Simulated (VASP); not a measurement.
Set up this calculation in VASP 6.6.1, as the native input.

```
Task                   : single point
Functional             : PBE
Potentials or basis    : VASP PAW PBE potentials, release 64 (Y_sv, Mn_pv)
Cutoff                 : 500 eV
k mesh                 : 8 × 8 × 8
Occupations            : gaussian, width 0.1 eV
Spin                   : collinear spin, ferromagnetic start
Starting moments       : [0.62, 0.62, 4.41, 4.41, 4.41, 4.41] μB
Fixed moment           : 20 μB
Dipole correction      : no
Further INCAR settings : ALGO = Normal; EDIFF = 1e-06; NBANDS = 50
```

The structure of YMn2 lies in POSCAR:

```
YMn2
1.0
    0.0000000000      3.8300000000      3.8300000000
    3.8300000000      0.0000000000      3.8300000000
    3.8300000000      3.8300000000      0.0000000000
Y Mn
2 4
Direct
    0.5000000000      0.5000000000      0.5000000000
    0.7500000000      0.7500000000      0.7500000000
    0.1250000000      0.1250000000      0.1250000000
    0.6250000000      0.1250000000      0.1250000000
    0.1250000000      0.1250000000      0.6250000000
    0.1250000000      0.6250000000      0.1250000000
```

These files were run (other wordings do the same):

INCAR

```
PREC = Accurate ; ENCUT = 500
EDIFF = 1E-6 ; ISMEAR = 0
SIGMA = 0.1 ; LREAL = F
LASPH = T ; NELM = 200
ALGO = Normal ; ISIF = 2
LWAVE = F ; LCHARG = T
ISPIN = 2 ; MAGMOM = 0.62 0.62 4.41 4.41 4.41 4.41
LORBIT = 11 ; NUPDOWN = 20.0
LMAXMIX = 4 ; GGA = PE
LELF = T ; LVHAR = T
NBANDS = 50 ; GGA_COMPAT = F
```

KPOINTS

```
Automatic mesh
0
Gamma
  8 8 8
```

Potentials or basis: VASP PAW PBE potentials, release 64 (Y_sv, Mn_pv).

The run is started by

```bash
$ cat potpaw_PBE.64/Y_sv/POTCAR potpaw_PBE.64/Mn_pv/POTCAR > POTCAR
$ mpirun -np 1 vasp_std > vasp.out
```

It gave:

The pressure is 16.5 GPa. The net moment is 20.00 μB per cell and the site moments are Y +0.76; Mn +3.99 μB. The valence electrons inside the program's atomic spheres are Y 9.77; Mn 11.55.

Caveat: the moment is held away from its start; the cell stands under pressure; the total moment is fixed, so each spin has its own Fermi level and the state may be an excited one.

It took 9.6 min on 1 thread of Intel(R) Xeon(R) Platinum 8375C CPU @ 2.90GHz (Ice Lake) (shared host), peak memory 0.44 GiB.
